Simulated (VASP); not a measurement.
A run of VASP 6.6.1 is set up as follows.

File POSCAR:

```
ZnS
1.0
    0.0000000000      2.6673121171      2.6673121171
    2.6673121171      0.0000000000      2.6673121171
    2.6673121171      2.6673121171      0.0000000000
Zn S
1 1
Direct
    0.2500000000      0.2500000000      0.2500000000
    0.0000000000      0.0000000000      0.0000000000
```

File INCAR.step1:

```
ALGO = Normal
EDIFF = 1E-5
ENCUT = 550
GGA = PE
GGA_COMPAT = F
ISMEAR = 0
LASPH = T
LCHARG = F
LREAL = F
LWAVE = T
NBANDS = 16
NELM = 120
PREC = Accurate
SIGMA = 0.02
```

INCAR.step2

```
ALGO = Normal
EDIFF = 1E-6
ENCUT = 550
GGA_COMPAT = F
ISIF = 2
ISMEAR = 0
ISTART = 1
LASPH = T
LCHARG = T
LELF = T
LMIXTAU = T
LREAL = F
LVHAR = T
LWAVE = F
METAGGA = R2SCAN
NBANDS = 16
NELM = 120
PREC = Accurate
SIGMA = 0.02
```

File KPOINTS:

```
k-points
0
Gamma
  8 8 8
```

Potentials or basis: VASP PAW PBE potentials, release 64 (Zn, S).

Launch:

```bash
$ cat potpaw_PBE.64/Zn/POTCAR potpaw_PBE.64/S/POTCAR > POTCAR
$ cp INCAR.step1 INCAR
$ mpirun -np 1 vasp_std > vasp.out
$ cp INCAR.step2 INCAR
$ mpirun -np 1 vasp_std > vasp.out
```

(1) Estimate the band gap on the k mesh.

(2) What does it give for the pressure?

Answers

(1) 2.86 eV.

(2) 2.5 GPa.

Caveat: the PAW data sets were made with another functional, which shifts forces and pressure a little.

Timing: the r2SCAN single point behind this (2 atoms in its input) took 1.9 min of wall time on one MPI rank of Intel Xeon (Emerald Rapids). The host was shared with other jobs.
